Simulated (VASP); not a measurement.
# WS2 in VASP: single point with r2SCAN

Aim: the single point of WS2 with r2SCAN.

Program: VASP 6.6.1. These are calculated values, not measurements. Logs are shortened: lines on timing, memory, paths and dates and some standing lists are left out, and cuts for length are marked.

### 1 The cell of the first run

The cell holds a slab with vacuum, 3 atoms: a = 3.146 Å, b = 3.146 Å, c = 16.937 Å, α = 90.00°, β = 90.00°, γ = 120.00°.

### 2 Single point, r2SCAN

POSCAR

```
WS2
1.0
    3.1457573710      0.0000000000      0.0000000000
   -1.5728786855      2.7243057974      0.0000000000
    0.0000000000      0.0000000000     16.9367736080
W S
1 2
Direct
    0.3333333333      0.6666666667      0.0000000000
    0.6666666667      0.3333333333      0.9074927323
    0.6666666667      0.3333333333      0.0925072677
```

INCAR.step1

```
PREC     = Accurate       # precision mode
ENCUT    = 550            # plane-wave cutoff, eV
ISMEAR   = 0              # smearing method
SIGMA    = 0.02           # smearing width, eV
LREAL    = False          # projectors in reciprocal space
LASPH    = True           # aspherical terms in the spheres
NELM     = 120            # most SCF steps
NBANDS   = 20             # bands
GGA      = PE             # functional
ALGO     = Normal         # electronic algorithm
EDIFF    = 1E-5           # SCF threshold, eV
LWAVE    = True           # write WAVECAR
LCHARG   = False          # write CHGCAR
GGA_COMPAT= False
```

INCAR.step2

```
PREC     = Accurate       # precision mode
ENCUT    = 550            # plane-wave cutoff, eV
EDIFF    = 1E-6           # SCF threshold, eV
ISMEAR   = 0              # smearing method
SIGMA    = 0.02           # smearing width, eV
LREAL    = False          # projectors in reciprocal space
LASPH    = True           # aspherical terms in the spheres
NELM     = 120            # most SCF steps
ALGO     = Normal         # electronic algorithm
ISIF     = 2              # what is computed and relaxed
LWAVE    = False          # write WAVECAR
LCHARG   = False          # write CHGCAR
METAGGA  = R2SCAN         # meta-GGA
LMIXTAU  = True         
NBANDS   = 20             # bands
ISTART   = 1            
GGA_COMPAT= False
```

KPOINTS

```
regular mesh
0
Gamma
  12 12 2
```

Potentials or basis: VASP PAW PBE potentials, release 64 (W_sv, S).

Command:

```console
$ cat potpaw_PBE.64/W_sv/POTCAR potpaw_PBE.64/S/POTCAR > POTCAR
$ cp INCAR.step1 INCAR
$ mpirun -np 1 vasp_std > vasp.out
$ cp INCAR.step2 INCAR
$ mpirun -np 1 vasp_std > vasp.out
```

OUTCAR:

```text
PREC = Accurate
   ENCUT = 550
   EDIFF = 1E-6
   ISMEAR = 0
   LREAL = False
   LASPH = True
   NELM = 120
   ISIF = 2
   METAGGA = R2SCAN
   ISTART = 1

 ion  position               nearest neighbor table
   1  0.333  0.667  0.000-   2 2.40   3 2.40   2 2.40   3 2.40   2 2.40   3 2.40
   2  0.667  0.333  0.907-   1 2.40   1 2.40   1 2.40
   3  0.667  0.333  0.093-   1 2.40   1 2.40   1 2.40

  LATTYP: Found a hexagonal cell.
 ALAT       =     3.1457573710
 C/A-ratio  =     5.3840050616

  Lattice vectors:

 A1 = (   3.1457573710,   0.0000000000,   0.0000000000)
 A2 = (  -1.5728786855,   2.7243057974,   0.0000000000)
 A3 = (   0.0000000000,   0.0000000000,  16.9367736080)

Analysis of symmetry for initial positions (statically):
=====================================================================
 Subroutine PRICEL returns:
 Original cell was already a primitive cell.

 Routine SETGRP: Setting up the symmetry group for a
 hexagonal supercell.

 Subroutine GETGRP returns: Found 12 space group operations
 (whereof 12 operations were pure point group operations)
 out of a pool of 24 trial point group operations.

The static configuration has the point symmetry D_3h.

Analysis of symmetry for dynamics (positions and initial velocities):
=====================================================================
 Subroutine PRICEL returns:
 Original cell was already a primitive cell.

 Routine SETGRP: Setting up the symmetry group for a
 hexagonal supercell.

 Subroutine GETGRP returns: Found 12 space group operations
 (whereof 12 operations were pure point group operations)
 out of a pool of 24 trial point group operations.

The dynamic configuration has the point symmetry D_3h.

 Subroutine INISYM returns: Found 12 space group operations
 (whereof 12 operations are pure point group operations),
 and found     1 'primitive' translations

----------------------------------------------------------------------------------------

                                     Primitive cell

  volume of cell :     145.1482

  direct lattice vectors                    reciprocal lattice vectors
     3.145757371  0.000000000  0.000000000     0.317888471  0.183532994  0.000000000
    -1.572878686  2.724305797  0.000000000     0.000000000  0.367065988  0.000000000
     0.000000000  0.000000000 16.936773608     0.000000000  0.000000000  0.059043123

  length of vectors
     3.145757371  3.145757371 16.936773608     0.367065988  0.367065988  0.059043123

  position of ions in fractional coordinates (direct lattice)
     0.333333333  0.666666667  0.000000000
     0.666666667  0.333333333  0.907492732
     0.666666667  0.333333333  0.092507268

  ion indices of the primitive-cell ions
   primitive index   ion index
                 1           1
                 2           2
                 3           3

----------------------------------------------------------------------------------------

 KPOINTS: regular mesh

Automatic generation of k-mesh.
 Grid dimensions read from file:
 generate k-points for:   12   12    2

 Generating k-lattice:

  Cartesian coordinates                     Fractional coordinates (reciprocal lattice)
     0.026490706  0.015294416  0.000000000     0.083333333  0.000000000  0.000000000
     0.000000000  0.030588832  0.000000000     0.000000000  0.083333333  0.000000000
     0.000000000  0.000000000  0.029521561     0.000000000  0.000000000  0.500000000

  Length of vectors
     0.030588832  0.030588832  0.029521561

  Shift w.r.t. Gamma in fractional coordinates (k-lattice)
     0.000000000  0.000000000  0.000000000

 Subroutine IBZKPT returns following result:
 ===========================================

 Found     38 irreducible k-points:

 Following reciprocal coordinates:
            Coordinates               Weight
  0.000000  0.000000  0.000000      1.000000
  0.083333  0.000000  0.000000      6.000000
  0.166667  0.000000  0.000000      6.000000
  0.250000  0.000000  0.000000      6.000000
  0.333333  0.000000  0.000000      6.000000
  0.416667  0.000000  0.000000      6.000000
[... 16 lines left out ...]
  0.250000  0.000000  0.500000      6.000000
  0.333333  0.000000  0.500000      6.000000
 [... further k-points ...]
   k-points           NKPTS =     38   k-points in BZ     NKDIM =     38   number of bands    NBANDS=     20
   number of dos      NEDOS =    301   number of ions     NIONS =      3
   total plane-waves  NPLWV =  80640
   dimension x,y,z NGX =    24 NGY =   24 NGZ =  140
   dimension x,y,z NGXF=    48 NGYF=   48 NGZF=  280
   ions per type =               1   2
   NGX,Y,Z   is equivalent  to a cutoff of  12.68, 12.68, 13.74 a.u.
   NGXF,Y,Z  is equivalent  to a cutoff of  25.37, 25.37, 27.48 a.u.
 SYSTEM =  unknown system
   PREC   = accura    normal or accurate (medium, high low for compatibility)
   ISTART =      1    job   : 0-new  1-cont  2-samecut
   ICHARG =      0    charge: 1-file 2-atom 10-const
   ISPIN  =      1    spin polarized calculation?
   LNONCOLLINEAR =      F non collinear calculations
   LSORBIT =      F    spin-orbit coupling
   LASPH  =      T    aspherical Exc in radial PAW
   ENCUT  =  550.0 eV  40.42 Ry    6.36 a.u.   6.02  6.02 32.39*2*pi/ulx,y,z
   NELM   =    120;   NELMIN=  2; NELMDL=  0     # of ELM steps
   EDIFF  = 0.1E-05   stopping-criterion for ELM
   LREAL  =      F    real-space projection
   EDIFFG = 0.1E-04   stopping-criterion for IOM
   NSW    =      0    number of steps for IOM
   IBRION =     -1    ionic relax: 0-MD 1-quasi-New 2-CG
   NFREE  =      0    steps in history (QN), initial steepest desc. (CG)
   ISIF   =      2    stress and relaxation
   ISYM   =      2    0-nonsym 1-usesym 2-fastsym
   POTIM  = 0.5000    time-step for ionic-motion
   TEBEG  =    0.0;   TEEND  =   0.0 temperature during run
   PSTRESS=    0.0 pullay stress
   NELECT =      26.0000    total number of electrons
   NUPDOWN=      -1.0000    fix difference up-down
   EMIN   =  10.00;   EMAX   =-10.00  energy-range for DOS
   EFERMI =   0.00;   METHOD = LEGACY
   ISMEAR =     0;   SIGMA  =   0.02  broadening in eV -4-tet -1-fermi 0-gaus
   EFERMI_NEDOS =   21; number of points for ismear=-14 and -15
   IALGO  =     38    algorithm
   IMIX   =      4    mixing-type and parameters
     AMIX     =   0.40;   BMIX     =  1.00
     AMIX_MAG =   1.60;   BMIX_MAG =  1.00
  volume/ion in A,a.u.               =      48.38       326.50
  Fermi-wavevector in a.u.,A,eV,Ry     =   0.922845  1.743924 11.587301  0.851643
  Thomas-Fermi vector in A             =   2.048416
   LORBIT       =      0    0 simple, 1 ext, 2 COOP (PROOUT), +10 PAW based schemes
   METAGGA = R2SCAN    functional components
   LHFCALC =     F    Hartree Fock is set to
   AEXX    =    0.0000 exact exchange contribution
   IVDW    =     0    specifies the selected vdW correction
   LEPSILON=     F    determine dielectric tensor
   LRPA    =     F    only Hartree local field effects (RPA)
 non-spin polarized calculation
 Gauss-broadening in eV      SIGMA  =   0.02
  energy-cutoff  :      550.00
  volume of cell :      145.15
 maximum number of plane-waves:      4302
   NGX = 13   NGY = 13   NGZ = 65

 number of electron      25.9999996 magnetization

 Free energy of the ion-electron system (eV)
  ---------------------------------------------------
  ext. energy  EPLUGINS =         0.00000000
  ---------------------------------------------------
  free energy    TOTEN  =       -70.02552089 eV

  energy without entropy =      -70.02552089  energy(sigma->0) =      -70.02552089

 E-fermi :  -1.0580     XC(G=0):  -4.6591

 val. band max:       -1.2672034729   @ k =   0.3333   0.3333   0.5000
 cond. band min:       0.8123764700   @ k =   0.3333   0.3333   0.0000
 fundamental gap:      2.0795799430
 Fermi energy:        -1.0579658613

 k-point     1 :       0.0000    0.0000    0.0000
  band No.  band energies     occupation
      1     -77.1737      2.00000
      2     -40.7924      2.00000
      3     -40.5973      2.00000
      4     -40.5973      2.00000
      5     -16.8807      2.00000
      6     -15.1352      2.00000
[... 12 lines left out ...]
     19       4.8366      0.00000
     20       4.8932      0.00000

 k-point     2 :       0.0833    0.0000    0.0000
  band No.  band energies     occupation
      1     -77.1722      2.00000
      2     -40.7873      2.00000
      3     -40.6249      2.00000
      4     -40.6036      2.00000
      5     -16.7560      2.00000
      6     -15.0899      2.00000
[... 12 lines left out ...]
     19       4.9776      0.00000
     20       5.3487      0.00000

 k-point     3 :       0.1667    0.0000    0.0000
  band No.  band energies     occupation
      1     -77.1681      2.00000
      2     -40.7733      2.00000
      3     -40.7000      2.00000
      4     -40.6210      2.00000
      5     -16.4008      2.00000
      6     -14.9611      2.00000
[... 12 lines left out ...]
     19       5.3877      0.00000
     20       6.1507      0.00000

 k-point     4 :       0.2500    0.0000    0.0000
  band No.  band energies     occupation
      1     -77.1624      2.00000
      2     -40.8010      2.00000
      3     -40.7541      2.00000
      4     -40.6447      2.00000
      5     -15.8728      2.00000
      6     -14.7720      2.00000
[... 12 lines left out ...]
     19       6.0132      0.00000
     20       6.6231      0.00000

 k-point     5 :       0.3333    0.0000    0.0000
  band No.  band energies     occupation
      1     -77.1568      2.00000
      2     -40.9004      2.00000
      3     -40.7348      2.00000
      4     -40.6682      2.00000
      5     -15.2742      2.00000
      6     -14.5642      2.00000
[... 12 lines left out ...]
     19       6.6217      0.00000
     20       6.6234      0.00000

 k-point     6 :       0.4167    0.0000    0.0000
  band No.  band energies     occupation
      1     -77.1527      2.00000
      2     -40.9721      2.00000
      3     -40.7207      2.00000
      4     -40.6853      2.00000
      5     -14.7673      2.00000
      6     -14.3970      2.00000
[... 12 lines left out ...]
     19       6.8275      0.00000
     20       7.0428      0.00000

 k-point     7 :       0.5000    0.0000    0.0000
  band No.  band energies     occupation
      1     -77.1511      2.00000
      2     -40.9982      2.00000
      3     -40.7155      2.00000
      4     -40.6916      2.00000
      5     -14.5605      2.00000
      6     -14.3320      2.00000
[... 12 lines left out ...]
     19       6.9322      0.00000
     20       7.3013      0.00000
[... 277 lines left out ...]
 k-point    20 :       0.0000    0.0000    0.5000
  band No.  band energies     occupation
      1     -77.1737      2.00000
      2     -40.7924      2.00000
      3     -40.5972      2.00000
      4     -40.5972      2.00000
      5     -16.8807      2.00000
      6     -15.1352      2.00000
[... 12 lines left out ...]
     19       4.5067      0.00000
     20       5.1130      0.00000

 k-point    21 :       0.0833    0.0000    0.5000
  band No.  band energies     occupation
      1     -77.1722      2.00000
      2     -40.7873      2.00000
      3     -40.6249      2.00000
      4     -40.6036      2.00000
      5     -16.7560      2.00000
      6     -15.0899      2.00000
[... 12 lines left out ...]
     19       4.8007      0.00000
     20       5.5353      0.00000

 k-point    22 :       0.1667    0.0000    0.5000
  band No.  band energies     occupation
      1     -77.1681      2.00000
      2     -40.7733      2.00000
      3     -40.7000      2.00000
      4     -40.6210      2.00000
      5     -16.4008      2.00000
      6     -14.9611      2.00000
[... 12 lines left out ...]
     19       5.2831      0.00000
     20       6.4505      0.00000

 k-point    23 :       0.2500    0.0000    0.5000
  band No.  band energies     occupation
      1     -77.1624      2.00000
      2     -40.8010      2.00000
      3     -40.7541      2.00000
      4     -40.6447      2.00000
      5     -15.8728      2.00000
      6     -14.7720      2.00000
[... 12 lines left out ...]
     19       5.8424      0.00000
     20       7.0009      0.00000

 k-point    24 :       0.3333    0.0000    0.5000
  band No.  band energies     occupation
      1     -77.1568      2.00000
      2     -40.9004      2.00000
      3     -40.7348      2.00000
      4     -40.6682      2.00000
      5     -15.2742      2.00000
      6     -14.5642      2.00000
[... 12 lines left out ...]
     19       6.5108      0.00000
     20       6.7517      0.00000

 [... further k-points ...]

------------------------ aborting loop because EDIFF is reached ----------------------------------------

  FORCE on cell =-STRESS in cart. coord.  units (eV):
  Direction    XX          YY          ZZ          XY          YZ          ZX
  --------------------------------------------------------------------------------------
  -------------------------------------------------------------------------------------
  Total        1.3819121      1.3819121      0.3514551     -0.0000000      0.0000000     -0.0000000
  in kB       15.2538419     15.2538419      3.8794362     -0.0000000      0.0000000     -0.0000000
  external PRESSURE =      11.4623733 kB  Pullay stress =       0.0000000 kB

 VOLUME and BASIS-vectors are now :
 -----------------------------------------------------------------------------
  energy-cutoff  :      550.00
  volume of cell :      145.15
      direct lattice vectors                 reciprocal lattice vectors
     3.145757371  0.000000000  0.000000000     0.317888471  0.183532994  0.000000000
    -1.572878686  2.724305797  0.000000000     0.000000000  0.367065988  0.000000000
     0.000000000  0.000000000 16.936773608     0.000000000  0.000000000  0.059043123

 POSITION                                       TOTAL-FORCE (eV/Angst)
 -----------------------------------------------------------------------------------
     -0.00000      1.81620      0.00000         0.000000     -0.000000      0.000000
      1.57288      0.90810     15.37000        -0.000000      0.000000     -0.119044
      1.57288      0.90810      1.56677         0.000000      0.000000      0.119044
 -----------------------------------------------------------------------------------
    total drift:                                0.000001     -0.000001     -0.000000

  FREE ENERGIE OF THE ION-ELECTRON SYSTEM (eV)
  ---------------------------------------------------
  free  energy   TOTEN  =       -70.0255208948 eV

  energy  without entropy=      -70.0255208948  energy(sigma->0) =      -70.02552089
```

Wall time 9 min (1 thread of Intel Xeon 8481C, shared host); peak memory 0.37 GiB.

Results:

```yaml
Free_energy: -70.0255 eV
Largest_force: 0.119 eV/Å
Band_gap_on_the_k_mesh: 2.08 eV
```

Forces on the atoms (eV/Å):
```
W    0.000  0.000  0.000
S    0.000  0.000 -0.119
S    0.000  0.000  0.119
```

Caveat: there is no dipole correction, which matters where the two faces differ; the PAW data sets were made with another functional, which shifts forces and pressure a little; spin-orbit coupling is left out, which moves the levels of the heavy elements.
